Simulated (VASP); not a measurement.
Crystal: Sn.

```
CELL_PARAMETERS angstrom
0.00000 3.24560 3.24560
3.24560 0.00000 3.24560
3.24560 3.24560 0.00000
ATOMIC_POSITIONS crystal
Sn 0.50000 0.50000 0.50000
Sn 0.75000 0.75000 0.75000
```

This isn't the form of Sn at room conditions, which is tetragonal (white tin).

| Property | Result |
| --- | --- |
| Program | VASP 6.6.1 |
| Task | relaxation of cell and atoms |
| Functional | PBE |
| Potentials or basis | VASP PAW PBE potentials, release 64 (Sn_d) |
| Cutoff | 600 eV |
| k mesh | 9 × 9 × 9 |
| Occupations | fermi-dirac, width 0.1 eV |
| Spin | no spin polarisation |

At the start: pressure 3.2 GPa; volume 34.19 Å³/atom.

**Question.** Where does the relaxation end?

**Answer.** Over 3 steps the energy falls by 25.0 meV/atom and the volume is 36.85 Å³/atom (+7.8 %); space group Fd-3m (No. 227, to 0.1 Å) before and after.

The path:
```
step  energy change (eV)  largest force (eV/Å)  pressure (GPa)  volume (Å³)
   1              0.0000                0.0000            3.23        68.38
   2             -0.0458                0.0000           -0.77        75.43
   3             -0.0500                0.0000           -0.01        73.70
```

Final structure:
```
CELL_PARAMETERS angstrom
0.00000 3.32773 3.32773
3.32773 0.00000 3.32773
3.32773 3.32773 0.00000
ATOMIC_POSITIONS crystal
Sn 0.50000 0.50000 0.50000
Sn 0.75000 0.75000 0.75000
```

Run time: the PBE cell relaxation behind this (2 atoms in its input) took 1.9 min (wall time) on one MPI rank of AMD EPYC 7R13 (Zen 3). Launch command: `mpirun -np 1 vasp_std > vasp.out`. The host was shared, so the time is rough.
